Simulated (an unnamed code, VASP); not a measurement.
TiB2 in VASP and in the unnamed code

File INCAR:

```
  ALGO = Normal
  EDIFF = 1E-7
  EDIFFG = -0.002
  ENCUT = 600
  IBRION = 2
  ISIF = 3
  ISMEAR = 0
  LASPH = T
  LCHARG = F
  LREAL = F
  LWAVE = F
  NELM = 60
  NSW = 100
  PREC = Accurate
  SIGMA = 0.1
```

KPOINTS

```
k-points
0
Gamma
  15 15 12
```

Contents of POSCAR:

```
TiB2
1.0
    2.9949342187      0.0000000029      0.0000000000
   -1.4974671118      2.5936891146      0.0000000000
    0.0000000000      0.0000000000      3.1572745929
Ti B
1 2
Direct
    0.0000000000      0.0000000000      0.0000000000
    0.3333333333      0.6666666667      0.5000000000
    0.6666666667      0.3333333333      0.5000000000
```

Input for the unnamed code:

```yaml
crystal:
  lattice:
    - [2.9949342187, 2.9e-09, 0.0]
    - [-1.4974671118, 2.5936891146, 0.0]
    - [0.0, 0.0, 3.1572745929]
  atoms:
    - { symbol: Ti, position: [0.0, 0.0, 0.0] }
    - { symbol: B, position: [0.3333333333, 0.6666666667, 0.5] }
    - { symbol: B, position: [0.6666666667, 0.3333333333, 0.5] }
basis:
  ecutwfc: 420
kpoints:
  mp_grid: { grid: [15, 15, 12] }
hamiltonian:
  xc: lda
  pseudopotentials: { kind: paw, paw: { folder: soft_1 } }
scf:
  occupations: { method: gaussian, width: 0.1 }
output:
  forces: true
  stress: true
  eigenvalues: true
relax:
  adjacent_minimum: "off"
  f_tol: 0.002
  max_steps: 80
  cell: { stress_tol: 0.02 }
```

Alike in both runs: task relaxation of cell and atoms; functional LDA; k mesh 15 × 15 × 12; occupations gaussian, width 0.1 eV; no spin polarisation.

|  | VASP | unnamed code |
| --- | --- | --- |
| version | VASP 6.6.1 | unnamed code |
| potentials or method | VASP PAW LDA potentials, release 64 (Ti_sv, B), cutoff 600 eV | scalar-relativistic, plane waves, PAW |
| valence electrons in the cell | 18 | 18 |

VASP gave:

```
gap on the k mesh at the Fermi level, each at its own relaxed structure (eV) : none
relaxed volume (Å³/atom)                                                     : 8.19
relaxed cell length with the largest relative difference (Å)                 : 3.162
```

Q: Which values does the unnamed code return?

A: gap on the k mesh at the Fermi level, each at its own relaxed structure (eV): none; relaxed volume (Å³/atom): 8.18; relaxed cell length with the largest relative difference (Å): 3.159.

LDA's correlation is that of Perdew and Zunger in VASP and of Perdew and Wang (1992) in the unnamed code. A gap of «none» marks a metal or a gap that the smearing closes.

How long it took:

|  | VASP | unnamed code |
| --- | --- | --- |
| wall time | not given | 4.7 s |
| run on | 1 core | 4 threads |
| processor | Intel Xeon Platinum 8488C (Sapphire Rapids) | Arm Neoverse V1 |
| launch command | `mpirun -np 1 vasp_std > vasp.out` | `dft run input.yaml --threads 4 --pin off --max-ram 10240MiB --backend cpu --events-out ev --progress --plain --runs-dir out` |

Each run was timed once on a host shared with other jobs, which can slow it. The unnamed code's time covers its whole relaxation, of 4 steps. The unnamed code was a development build. These times show the scale of the cost.
